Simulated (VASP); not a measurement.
Set up this calculation in VASP 6.6.1, as the native input.

| Quantity | Value |
| --- | --- |
| Task | single point |
| Functional | LDA |
| Potentials or basis | VASP PAW LDA potentials, release 64 (Ca_sv, F) |
| Cutoff | 600 eV |
| k mesh | 7 × 7 × 9 |
| Occupations | fermi-dirac, width 0.05 eV |
| Spin | no spin polarisation |
| Dipole correction | no |
| Further INCAR settings | ALGO = Normal; EDIFF = 1e-06; NBANDS = 19 |

The structure of CaF2 lies in POSCAR:

```
CaF2
1.0
    3.6730296244      0.0000000000      0.0000000000
    0.0000000000      3.6730296244      0.0000000000
    0.0000000000      0.0000000000      2.9611849705
Ca F
1 2
Direct
    0.0000000000      0.0000000000      0.5000000000
    0.5000000000      0.0000000000      0.0000000000
    0.0000000000      0.5000000000      0.0000000000
```

These files were run (other wordings do the same):

INCAR

```
SYSTEM = CaF2
PREC = Accurate
ENCUT = 600
EDIFF = 1E-6
ISMEAR = -1
SIGMA = 0.05
LREAL = .False.
LASPH = .True.
NELM = 120
ALGO = Normal
ISIF = 2
LWAVE = .False.
LCHARG = .False.
GGA = CA
NBANDS = 19
GGA_COMPAT = .False.
```

KPOINTS

```
regular mesh
0
Gamma
  7 7 9
  0 0 0
```

Potentials or basis: VASP PAW LDA potentials, release 64 (Ca_sv, F).

Run with:

```sh
$ cat potpaw_LDA.64/Ca_sv/POTCAR potpaw_LDA.64/F/POTCAR > POTCAR
$ mpirun -np 1 vasp_std > vasp.out
```

Results of the run:

```json
{"Pressure": "-3.5 GPa", "Band gap on the k mesh": "4.93 eV, indirect (least direct gap 5.51 eV)"}
```

It took 20 s on 1 thread of AMD EPYC 9R45 96-Core Processor (Zen 5) (shared host), peak memory 0.14 GiB.
